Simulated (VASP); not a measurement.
# SrOs2 (P-3m1) in VASP: a series of runs

SrOs2 is run at these levels: PBE; tasks: relaxation of cell and atoms.

Everything below comes from runs of VASP 6.6.1. Logs are shortened: lines on timing, memory, paths and dates and some standing lists are left out, and cuts for length are marked.

## Step 1: The cell of the first run

The structure is trigonal, space group P-3m1 (No. 164). Conventional cell: a = 4.132 Å, b = 4.132 Å, c = 5.059 Å, α = 90.00°, β = 90.00°, γ = 120.00°. Sr (site symmetry -3m) has 12 Os at 3.43 to 3.53 Å and 6 Sr at 4.13 Å within 4.5 Å. Within 3.2 Å of Os (site symmetry 3m) lie 3 Os at 2.39 Å.

The cell was generated, and may not be a known phase.

## Step 2: Relaxation of cell and atoms, PBE

The input, INCAR:

```
SYSTEM = SrOs2
  PREC = Accurate
  ENCUT = 600
  EDIFF = 1E-6
  ISMEAR = 0
  SIGMA = 0.1
  LREAL = .FALSE.
  LASPH = .TRUE.
  NELM = 100
  ALGO = Fast
  ISIF = 3
  LWAVE = .FALSE.
  LCHARG = .FALSE.
  GGA = PE
  IBRION = 2
  NSW = 100
  EDIFFG = -0.01
```

The input, KPOINTS:

```
regular mesh
0
G
  12 12 10
  0 0 0
```

The input, POSCAR:

```
SrOs2
1.0
    4.1319660376      0.0000000000      0.0000000000
   -2.0659830188      3.5783875562      0.0000000000
    0.0000000000      0.0000000000      5.0588759166
Sr Os
1 2
Direct
    0.0000000000      0.0000000000      0.0000000000
    0.3333333333      0.6666666667      0.4863468482
    0.6666666667      0.3333333333      0.5136531518
```

Potentials or basis: VASP PAW PBE potentials, release 64 (Sr_sv, Os).

Launch:

```bash
$ cat potpaw_PBE.64/Sr_sv/POTCAR potpaw_PBE.64/Os/POTCAR > POTCAR
$ mpirun -np 1 vasp_std > vasp.out
```

OUTCAR:

```text
SYSTEM = SrOs2
   PREC = Accurate
   ENCUT = 600
   EDIFF = 1E-6
   ISMEAR = 0
   LREAL = .FALSE.
   LASPH = .TRUE.
   NELM = 100
   ISIF = 3
   GGA = PE
   IBRION = 2
   NSW = 100
   EDIFFG = -0.01

 ion  position               nearest neighbor table
   1  0.000  0.000  0.000-   2 3.43   3 3.43   3 3.43   2 3.43   3 3.43   2 3.43   3 3.53   2 3.53
                             3 3.53   2 3.53   3 3.53   2 3.53
   2  0.333  0.667  0.486-   3 2.39   3 2.39   3 2.39   1 3.43   1 3.43   1 3.43   1 3.53   1 3.53
                             1 3.53
   3  0.667  0.333  0.514-   2 2.39   2 2.39   2 2.39   1 3.43   1 3.43   1 3.43   1 3.53   1 3.53
                             1 3.53

  LATTYP: Found a hexagonal cell.
 ALAT       =     4.1319660376
 C/A-ratio  =     1.2243265967

  Lattice vectors:

 A1 = (   4.1319660376,   0.0000000000,   0.0000000000)
 A2 = (  -2.0659830188,   3.5783875562,   0.0000000000)
 A3 = (   0.0000000000,   0.0000000000,   5.0588759166)

Analysis of symmetry for initial positions (statically):
=====================================================================
 Subroutine PRICEL returns:
 Original cell was already a primitive cell.

 Routine SETGRP: Setting up the symmetry group for a
 hexagonal supercell.

 Subroutine GETGRP returns: Found 12 space group operations
 (whereof 12 operations were pure point group operations)
 out of a pool of 24 trial point group operations.

The static configuration has the point symmetry D_3d.

Analysis of symmetry for dynamics (positions and initial velocities):
=====================================================================
 Subroutine PRICEL returns:
 Original cell was already a primitive cell.

 Routine SETGRP: Setting up the symmetry group for a
 hexagonal supercell.

 Subroutine GETGRP returns: Found 12 space group operations
 (whereof 12 operations were pure point group operations)
 out of a pool of 24 trial point group operations.

The dynamic configuration has the point symmetry D_3d.

 Subroutine INISYM returns: Found 12 space group operations
 (whereof 12 operations are pure point group operations),
 and found     1 'primitive' translations

----------------------------------------------------------------------------------------

                                     Primitive cell

  volume of cell :      74.7994

  direct lattice vectors                    reciprocal lattice vectors
     4.131966038  0.000000000  0.000000000     0.242015542  0.139727738  0.000000000
    -2.065983019  3.578387556  0.000000000     0.000000000  0.279455477  0.000000000
     0.000000000  0.000000000  5.058875917     0.000000000  0.000000000  0.197672372

  length of vectors
     4.131966038  4.131966038  5.058875917     0.279455477  0.279455477  0.197672372

  position of ions in fractional coordinates (direct lattice)
     0.000000000  0.000000000  0.000000000
     0.333333333  0.666666667  0.486346848
     0.666666667  0.333333333  0.513653152

  ion indices of the primitive-cell ions
   primitive index   ion index
                 1           1
                 2           2
                 3           3

----------------------------------------------------------------------------------------

 KPOINTS: regular mesh

Automatic generation of k-mesh.
 Grid dimensions read from file:
 generate k-points for:   12   12   10

 Generating k-lattice:

  Cartesian coordinates                     Fractional coordinates (reciprocal lattice)
     0.020167962  0.011643978  0.000000000     0.083333333  0.000000000  0.000000000
     0.000000000  0.023287956  0.000000000     0.000000000  0.083333333  0.000000000
     0.000000000  0.000000000  0.019767237     0.000000000  0.000000000  0.100000000

  Length of vectors
     0.023287956  0.023287956  0.019767237

  Shift w.r.t. Gamma in fractional coordinates (k-lattice)
     0.000000000  0.000000000  0.000000000

 Subroutine IBZKPT returns following result:
 ===========================================

 Found    162 irreducible k-points:

 Following reciprocal coordinates:
            Coordinates               Weight
  0.000000  0.000000  0.000000      1.000000
  0.083333  0.000000  0.000000      6.000000
  0.166667  0.000000  0.000000      6.000000
  0.250000  0.000000  0.000000      6.000000
  0.333333  0.000000  0.000000      6.000000
  0.416667  0.000000  0.000000      6.000000
[... 16 lines left out ...]
  0.166667  0.000000  0.100000      6.000000
  0.000000  0.166667  0.100000      6.000000
 [... further k-points ...]
   k-points           NKPTS =    162   k-points in BZ     NKDIM =    162   number of bands    NBANDS=     17
   number of dos      NEDOS =    301   number of ions     NIONS =      3
   total plane-waves  NPLWV =  51840
   dimension x,y,z NGX =    36 NGY =   36 NGZ =   40
   dimension x,y,z NGXF=    72 NGYF=   72 NGZF=   80
   ions per type =               1   2
   NGX,Y,Z   is equivalent  to a cutoff of  14.48, 14.48, 13.14 a.u.
   NGXF,Y,Z  is equivalent  to a cutoff of  28.97, 28.97, 26.29 a.u.
 SYSTEM =  SrOs2
   PREC   = accura    normal or accurate (medium, high low for compatibility)
   ISTART =      0    job   : 0-new  1-cont  2-samecut
   ICHARG =      2    charge: 1-file 2-atom 10-const
   ISPIN  =      1    spin polarized calculation?
   LNONCOLLINEAR =      F non collinear calculations
   LSORBIT =      F    spin-orbit coupling
   LASPH  =      T    aspherical Exc in radial PAW
   ENCUT  =  600.0 eV  44.10 Ry    6.64 a.u.   8.25  8.25 10.10*2*pi/ulx,y,z
   NELM   =    100;   NELMIN=  2; NELMDL= -5     # of ELM steps
   EDIFF  = 0.1E-05   stopping-criterion for ELM
   LREAL  =      F    real-space projection
   EDIFFG = -.1E-01   stopping-criterion for IOM
   NSW    =    100    number of steps for IOM
   IBRION =      2    ionic relax: 0-MD 1-quasi-New 2-CG
   NFREE  =      1    steps in history (QN), initial steepest desc. (CG)
   ISIF   =      3    stress and relaxation
   ISYM   =      2    0-nonsym 1-usesym 2-fastsym
   POTIM  = 0.5000    time-step for ionic-motion
   TEBEG  =    0.0;   TEEND  =   0.0 temperature during run
   PSTRESS=    0.0 pullay stress
   NELECT =      26.0000    total number of electrons
   NUPDOWN=      -1.0000    fix difference up-down
   EMIN   =  10.00;   EMAX   =-10.00  energy-range for DOS
   EFERMI =   0.00;   METHOD = LEGACY
   ISMEAR =     0;   SIGMA  =   0.10  broadening in eV -4-tet -1-fermi 0-gaus
   EFERMI_NEDOS =   21; number of points for ismear=-14 and -15
   IALGO  =     68    algorithm
   IMIX   =      4    mixing-type and parameters
     AMIX     =   0.40;   BMIX     =  1.00
     AMIX_MAG =   1.60;   BMIX_MAG =  1.00
  volume/ion in A,a.u.               =      24.93       168.26
  Fermi-wavevector in a.u.,A,eV,Ry     =   1.151065  2.175198 18.027052  1.324951
  Thomas-Fermi vector in A             =   2.287725
   LORBIT       =      0    0 simple, 1 ext, 2 COOP (PROOUT), +10 PAW based schemes
   GGA     = PE    functional components
   LHFCALC =     F    Hartree Fock is set to
   AEXX    =    0.0000 exact exchange contribution
   IVDW    =     0    specifies the selected vdW correction
   LEPSILON=     F    determine dielectric tensor
   LRPA    =     F    only Hartree local field effects (RPA)
 conjugate gradient relaxation of ions
 non-spin polarized calculation
 RMM-DIIS sequential band-by-band and
 Gauss-broadening in eV      SIGMA  =   0.10
  energy-cutoff  :      600.00
  volume of cell :       74.80
 maximum number of plane-waves:      2534
 NGX is ok and might be reduce to    36

--------------------------------------- Ionic step        1  -------------------------------------------

 number of electron      25.9999999 magnetization

 Free energy of the ion-electron system (eV)
  ---------------------------------------------------
  ext. energy  EPLUGINS =         0.00000000
  ---------------------------------------------------
  free energy    TOTEN  =       -23.16390227 eV

  energy without entropy =      -23.15514371  energy(sigma->0) =      -23.15952299

------------------------ aborting loop because EDIFF is reached ----------------------------------------

  FORCE on cell =-STRESS in cart. coord.  units (eV):
  Direction    XX          YY          ZZ          XY          YZ          ZX
  --------------------------------------------------------------------------------------
  -------------------------------------------------------------------------------------
  Total       -0.1306246     -0.1306246     -0.1825403      0.0000000      0.0000000      0.0000000
  in kB       -2.7979327     -2.7979327     -3.9099494      0.0000000      0.0000000      0.0000000
  external PRESSURE =      -3.1686050 kB  Pullay stress =       0.0000000 kB
[... 92 lines left out ...]
  FREE ENERGIE OF THE ION-ELECTRON SYSTEM (eV)
  ---------------------------------------------------
  free  energy   TOTEN  =       -23.1648492960 eV

  energy  without entropy=      -23.1563334695  energy(sigma->0) =      -23.16059138

[... ionic steps 4 to 13 ...]

--------------------------------------- Ionic step       14  -------------------------------------------

 number of electron      26.0000000 magnetization

------------------------ aborting loop because EDIFF is reached ----------------------------------------

  FORCE on cell =-STRESS in cart. coord.  units (eV):
  Direction    XX          YY          ZZ          XY          YZ          ZX
  --------------------------------------------------------------------------------------
  -------------------------------------------------------------------------------------
  Total        0.0129403      0.0129403     -0.0286418      0.0000000      0.0000000      0.0000000
  in kB        0.2792856      0.2792856     -0.6181655      0.0000000      0.0000000      0.0000000
  external PRESSURE =      -0.0198648 kB  Pullay stress =       0.0000000 kB
[... 59 lines left out ...]
  energy  without entropy=      -23.1624526824  energy(sigma->0) =      -23.16689906

--------------------------------------- Ionic step       16  -------------------------------------------

 number of electron      26.0000000 magnetization

 Free energy of the ion-electron system (eV)
  ---------------------------------------------------
  ext. energy  EPLUGINS =         0.00000000
  ---------------------------------------------------
  free energy    TOTEN  =       -23.17135116 eV

  energy without entropy =      -23.16242834  energy(sigma->0) =      -23.16688975

 E-fermi :   3.6811     XC(G=0): -10.3913

 val. band max:        3.6754296130   @ k =   0.0000   0.0000   0.2000
 cond. band min:       3.6823458889   @ k =   0.0000   0.0000   0.1000
 fundamental gap:      0.0069162759
 Fermi energy:         3.6810843109

 k-point     1 :       0.0000    0.0000    0.0000
  band No.  band energies     occupation
      1     -30.8519      2.00000
      2     -12.8656      2.00000
      3     -12.8185      2.00000
      4     -12.8185      2.00000
      5      -3.1462      2.00000
      6       0.1853      2.00000
[... 9 lines left out ...]
     16       5.5067      0.00000
     17       6.7128      0.00000
[... 443 lines left out ...]
      1     -30.8475      2.00000
      2     -12.8841      2.00000
      3     -12.8630      2.00000
      4     -12.8325      2.00000
      5      -2.6470      2.00000
      6       0.0689      2.00000
[... 9 lines left out ...]
     16       5.4295      0.00000
     17       7.2126      0.00000

 [... further k-points ...]
[... 5 lines left out ...]
  --------------------------------------------------------------------------------------
  -------------------------------------------------------------------------------------
  Total        0.0031939      0.0031939     -0.0251974      0.0000000      0.0000000      0.0000000
  in kB        0.0689362      0.0689362     -0.5438514      0.0000000      0.0000000      0.0000000
  external PRESSURE =      -0.1353263 kB  Pullay stress =       0.0000000 kB
[... 18 lines left out ...]
  FREE ENERGIE OF THE ION-ELECTRON SYSTEM (eV)
  ---------------------------------------------------
  free  energy   TOTEN  =       -23.1713511592 eV

  energy  without entropy=      -23.1624283382  energy(sigma->0) =      -23.16688975

 reached required accuracy - stopping structural energy minimisation
```

Wall time 17 min (1 thread of Intel Xeon 6975P-C (Granite Rapids), shared host); peak memory 0.44 GiB.

What came out:

```
Free energy                           : -23.1714 eV
Relaxed volume                        : 24.74 Å³/atom
Relaxed cell                          : a = 4.115 Å, b = 4.115 Å, c = 5.063 Å, α = 90.00°, β = 90.00°, γ = 120.00°
Space group after relaxing (to 0.1 Å) : P-3m1 (No. 164)
Energy gained by relaxing             : 2.5 meV/atom
Ionic steps                           : 16
Pressure after relaxing               : 0.0 GPa
Largest force after relaxing          : 0.009 eV/Å
Band gap on the k mesh                : zero (bands 13 and 14 overlap by 1.22 eV)
```

Forces in eV/Å, atoms in the order of the input:
```
Sr   0.000  0.000  0.000
Os   0.000  0.000 -0.009
Os   0.000  0.000  0.009
```

Step by step:
```
step  energy change (eV)  largest force (eV/Å)  pressure (GPa)  volume (Å³)
   1              0.0000                0.0980           -0.32        74.80
   2             -0.0009                0.1201            0.41        74.27
   3             -0.0009                0.1191            0.40        74.29
   4             -0.0016                0.1165            0.39        74.23
   5             -0.0032                0.1039            0.36        74.05
   6             -0.0035                0.0307            0.29        73.70
   7             -0.0039                0.0715            0.32        73.86
   8             -0.0050                0.0472            0.03        74.03
   9             -0.0054                0.0286           -0.84        74.57
  10             -0.0058                0.0021           -0.49        74.35
  11             -0.0065                0.0013           -0.37        74.32
  12             -0.0073                0.0046           -0.15        74.27
  13             -0.0069                0.0234            0.27        74.17
  14             -0.0074                0.0109            0.00        74.23
  15             -0.0074                0.0100           -0.01        74.24
  16             -0.0074                0.0087           -0.01        74.23
```

Final structure:
```yaml
crystal:
  lattice:
    - [4.11471, 0.00000, 0.00000]
    - [-2.05736, 3.56344, 0.00000]
    - [0.00000, 0.00000, 5.06264]
  atoms:
    - { symbol: Sr, position: [0.00000, 0.00000, 0.00000] }
    - { symbol: Os, position: [0.33333, 0.66667, 0.47662] }
    - { symbol: Os, position: [0.66667, 0.33333, 0.52338] }
```

Levels at points of the mesh, in eV from the Fermi level:
```csv
k point,band 11,band 12,band 13,band 14,band 15,band 16
"(0.00, 0.00, 0.00)",-1.63,-1.63,-0.01,0.47,0.47,1.83
"(0.50, 0.00, 0.00)",-1.93,-1.70,-0.41,1.31,1.81,3.37
"(0.00, 0.00, 0.50)",-1.97,-1.85,-1.85,0.26,0.81,0.81
"(0.50, 0.00, 0.50)",-1.69,-0.94,-0.03,1.25,1.78,1.87
```

Caveat: spin-orbit coupling is left out, which moves the levels of the heavy elements.

(Continued in part 2 of 2.)
